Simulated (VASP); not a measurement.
# W (Im-3m) in VASP: single point with PBEsol

Aim: the single point of W with PBEsol.

Everything below comes from runs of VASP 6.6.1. Logs are shortened: lines on timing, memory, paths and dates and some standing lists are left out, and cuts for length are marked.

## (1) The cell of the first run

The structure is cubic, space group Im-3m (No. 229). Conventional cell: a = 3.154 Å, b = 3.154 Å, c = 3.154 Å, α = 90.00°, β = 90.00°, γ = 90.00°. Within 3.6 Å of W (site symmetry m-3m) lie 14 W at 2.73 to 3.15 Å.

## (2) Single point, PBEsol

The input, INCAR:

```
  PREC = Accurate
  ENCUT = 500
  EDIFF = 1E-6
  ISMEAR = 1
  SIGMA = 0.005
  LREAL = F
  LASPH = T
  NELM = 120
  ALGO = Normal
  ISIF = 2
  LWAVE = F
  LCHARG = F
  GGA = PS
  NBANDS = 13
  GGA_COMPAT = F
```

The input, KPOINTS:

```
Automatic mesh
0
Gamma
  18 18 18
```

The input, POSCAR:

```
W
1.0
   -1.5772027281      1.5772027281      1.5772027281
    1.5772027281     -1.5772027281      1.5772027281
    1.5772027281      1.5772027281     -1.5772027281
W
1
Direct
    0.0000000000      0.0000000000      0.0000000000
```

Potentials or basis: VASP PAW PBE potentials, release 64 (W_sv).

Command:

```console
cat potpaw_PBE.64/W_sv/POTCAR > POTCAR
mpirun -np 1 vasp_std > vasp.out
```

OUTCAR:

```text
PREC = Accurate
   ENCUT = 500
   EDIFF = 1E-6
   ISMEAR = 1
   LREAL = F
   LASPH = T
   NELM = 120
   ISIF = 2
   GGA = PS

 ion  position               nearest neighbor table
   1  0.000  0.000  0.000-

  LATTYP: Found a body centered cubic cell.
 ALAT       =     3.1544054562

  Lattice vectors:

 A1 = (  -1.5772027281,   1.5772027281,   1.5772027281)
 A2 = (   1.5772027281,  -1.5772027281,   1.5772027281)
 A3 = (   1.5772027281,   1.5772027281,  -1.5772027281)

Analysis of symmetry for initial positions (statically):
=====================================================================
 Subroutine PRICEL returns:
 Original cell was already a primitive cell.

 Routine SETGRP: Setting up the symmetry group for a
 body centered cubic supercell.

 Subroutine GETGRP returns: Found 48 space group operations
 (whereof 48 operations were pure point group operations)
 out of a pool of 48 trial point group operations.

The static configuration has the point symmetry O_h .

Analysis of symmetry for dynamics (positions and initial velocities):
=====================================================================
 Subroutine PRICEL returns:
 Original cell was already a primitive cell.

 Routine SETGRP: Setting up the symmetry group for a
 body centered cubic supercell.

 Subroutine GETGRP returns: Found 48 space group operations
 (whereof 48 operations were pure point group operations)
 out of a pool of 48 trial point group operations.

The dynamic configuration has the point symmetry O_h .

 Subroutine INISYM returns: Found 48 space group operations
 (whereof 48 operations are pure point group operations),
 and found     1 'primitive' translations

----------------------------------------------------------------------------------------

                                     Primitive cell

  volume of cell :      15.6936

  direct lattice vectors                    reciprocal lattice vectors
    -1.577202728  1.577202728  1.577202728     0.000000000  0.317016951  0.317016951
     1.577202728 -1.577202728  1.577202728     0.317016951  0.000000000  0.317016951
     1.577202728  1.577202728 -1.577202728     0.317016951  0.317016951  0.000000000

  length of vectors
     2.731795259  2.731795259  2.731795259     0.448329672  0.448329672  0.448329672

  position of ions in fractional coordinates (direct lattice)
     0.000000000  0.000000000  0.000000000

[... 81 lines left out ...]
   ISIF   =      2    stress and relaxation
   ISYM   =      2    0-nonsym 1-usesym 2-fastsym
   POTIM  = 0.5000    time-step for ionic-motion
   TEBEG  =    0.0;   TEEND  =   0.0 temperature during run
   PSTRESS=    0.0 pullay stress
   NELECT =      14.0000    total number of electrons
   NUPDOWN=      -1.0000    fix difference up-down
   EMIN   =  10.00;   EMAX   =-10.00  energy-range for DOS
   EFERMI =   0.00;   METHOD = LEGACY
   ISMEAR =     1;   SIGMA  =   0.01  broadening in eV -4-tet -1-fermi 0-gaus
   EFERMI_NEDOS =   21; number of points for ismear=-14 and -15
   IALGO  =     38    algorithm
   IMIX   =      4    mixing-type and parameters
     AMIX     =   0.40;   BMIX     =  1.00
     AMIX_MAG =   1.60;   BMIX_MAG =  1.00
  volume/ion in A,a.u.               =      15.69       105.91
  Fermi-wavevector in a.u.,A,eV,Ry     =   1.575953  2.978120 33.791819  2.483629
  Thomas-Fermi vector in A             =   2.676859
   LORBIT       =      0    0 simple, 1 ext, 2 COOP (PROOUT), +10 PAW based schemes
   GGA     = PS    functional components
   LHFCALC =     F    Hartree Fock is set to
   AEXX    =    0.0000 exact exchange contribution
   IVDW    =     0    specifies the selected vdW correction
   LEPSILON=     F    determine dielectric tensor
   LRPA    =     F    only Hartree local field effects (RPA)
 non-spin polarized calculation
 Methfessel and Paxton  Order N= 1 SIGMA  =   0.01
  energy-cutoff  :      500.00
  volume of cell :       15.69
 maximum number of plane-waves:       418
   NGX =  9   NGY =  9   NGZ =  9

 number of electron      14.0000005 magnetization

 Free energy of the ion-electron system (eV)
  ---------------------------------------------------
  ext. energy  EPLUGINS =         0.00000000
  ---------------------------------------------------
  free energy    TOTEN  =       -13.79969140 eV

  energy without entropy =      -13.79968707  energy(sigma->0) =      -13.79968995

 E-fermi :  11.4040     XC(G=0): -13.8176

 val. band max:       11.4038806618   @ k =  -0.1667   0.1667   0.0556
 cond. band min:      11.4131791362   @ k =  -0.2778   0.3333   0.2222
 fundamental gap:      0.0092984744
 Fermi energy:        11.4039678330

 k-point     1 :       0.0000    0.0000    0.0000
  band No.  band energies     occupation
      1     -62.7102      2.00000
      2     -26.2532      2.00000
      3     -26.2532      2.00000
      4     -26.2532      2.00000
      5       1.7113      2.00000
      6      10.1698      2.00000
      7      10.1698      2.00000
      8      10.1698      2.00000
      9      13.6807      0.00000
     10      13.6807      0.00000
     11      25.9843      0.00000
     12      25.9843      0.00000
     13      25.9843      0.00000
[... 354 lines left out ...]
  band No.  band energies     occupation
      1     -62.5693      2.00000
      2     -27.5082      2.00000
      3     -26.7237      2.00000
      4     -26.3203      2.00000
      5       5.5131      2.00000
      6       7.9553      2.00000
      7      10.8517      2.00000
      8      13.4617      0.00000
      9      14.8132      0.00000
     10      17.9558      0.00000
     11      22.4740      0.00000
     12      24.0553      0.00000
     13      28.3939      0.00000

 [... further k-points ...]

------------------------ aborting loop because EDIFF is reached ----------------------------------------

  FORCE on cell =-STRESS in cart. coord.  units (eV):
  Direction    XX          YY          ZZ          XY          YZ          ZX
  --------------------------------------------------------------------------------------
  -------------------------------------------------------------------------------------
  Total        0.0567070      0.0567070      0.0567070      0.0000000      0.0000000     -0.0000000
  in kB        5.7892807      5.7892807      5.7892807      0.0000000      0.0000000     -0.0000000
  external PRESSURE =       5.7892807 kB  Pullay stress =       0.0000000 kB

 VOLUME and BASIS-vectors are now :
 -----------------------------------------------------------------------------
  energy-cutoff  :      500.00
  volume of cell :       15.69
      direct lattice vectors                 reciprocal lattice vectors
    -1.577202728  1.577202728  1.577202728     0.000000000  0.317016951  0.317016951
     1.577202728 -1.577202728  1.577202728     0.317016951  0.000000000  0.317016951
     1.577202728  1.577202728 -1.577202728     0.317016951  0.317016951  0.000000000

 POSITION                                       TOTAL-FORCE (eV/Angst)
 -----------------------------------------------------------------------------------
      0.00000      0.00000      0.00000        -0.000000      0.000000     -0.000000
 -----------------------------------------------------------------------------------
    total drift:                                0.000000     -0.000000      0.000000

  FREE ENERGIE OF THE ION-ELECTRON SYSTEM (eV)
  ---------------------------------------------------
  free  energy   TOTEN  =       -13.7996913981 eV

  energy  without entropy=      -13.7996870650  energy(sigma->0) =      -13.79968995
```

Wall time 21 s (1 thread of Intel Xeon (Emerald Rapids), shared host); peak memory 0.15 GiB.

Results:

| Property | Result |
| --- | --- |
| Free energy | -13.7997 eV |
| Pressure | 0.6 GPa |
| Band gap on the k mesh | zero (bands 7 and 8 overlap by 6.50 eV) |

Levels at points of the mesh, in eV from the Fermi level:
```tsv
k point	band 5	band 6	band 7	band 8	band 9	band 10
(0.00, 0.00, 0.00)	-9.69	-1.23	-1.23	-1.23	2.28	2.28
(0.50, 0.00, 0.00)	-6.34	-3.61	0.75	2.18	3.17	6.28
(0.50, 0.50, 0.50)	-5.92	-5.92	5.27	5.27	5.27	8.35
```

Caveat: the PAW data sets were made with another functional, which shifts forces and pressure a little; spin-orbit coupling is left out, which moves the levels of the heavy elements.
